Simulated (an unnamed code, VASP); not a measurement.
# Two plane-wave programs on PtSe

```
Pt Se
1.0
     0.00000    2.79841    2.79841
     2.79841    0.00000    2.79841
     2.79841    2.79841    0.00000
Pt Se
1 1
Direct
  0.50000 0.50000 0.50000
  0.00000 0.00000 0.00000
```

Alike in both runs: task relaxation of cell and atoms; functional PBE; k mesh 8 × 8 × 8; occupations fermi-dirac, width 0.05 eV; no spin polarisation; Hubbard terms Pt d U = 8.0 eV.

|  | VASP | unnamed code |
| --- | --- | --- |
| version | VASP 6.6.1 | unnamed code |
| potentials or method | VASP PAW PBE potentials, release 64 (Pt, Se) | unnamed-code PAW |
| plane-wave cutoff (eV) | 600 | 420 |
| valence electrons in the cell | 16 | 34 |

|  | VASP | unnamed code | unnamed code less VASP |
| --- | --- | --- | --- |
| gap on the k mesh at the Fermi level, each at its own relaxed structure (eV) | none | none | - |
| relaxed volume (Å³/atom) | 17.31 | 18.73 | +1.419 |
| relaxed cell length with the largest relative difference (Å) | 3.658 | 3.755 | +0.0974 |

The programs project onto different local orbitals, so the same U acts differently, and such runs can settle in different states. A gap of «none» marks a metal or a gap that the smearing closes. VASP's potentials hold 16 valence electrons a cell and the unnamed code's 34, so a difference there can come from the potentials and not from the codes.

Spin-orbit coupling is off throughout. Noted on VASP's run: the volume moved by over 15 %. Noted on the unnamed code's run: the plane-wave basis is chosen anew once the cell has moved, so the energies of steps on either side of that aren't comparable.

Cost of the runs:

- unnamed code: 4.6 s of wall time on 2 threads of an Intel Xeon Platinum 8488C (Sapphire Rapids), started by `dft run input.yaml --threads 2 --pin off --max-ram 5632MiB --backend cpu --events-out ev --progress --plain --runs-dir out`.

Each run was timed once on a host shared with other jobs, which can slow it. The unnamed code's time covers its whole relaxation, of 5 steps. The unnamed code was a development build.
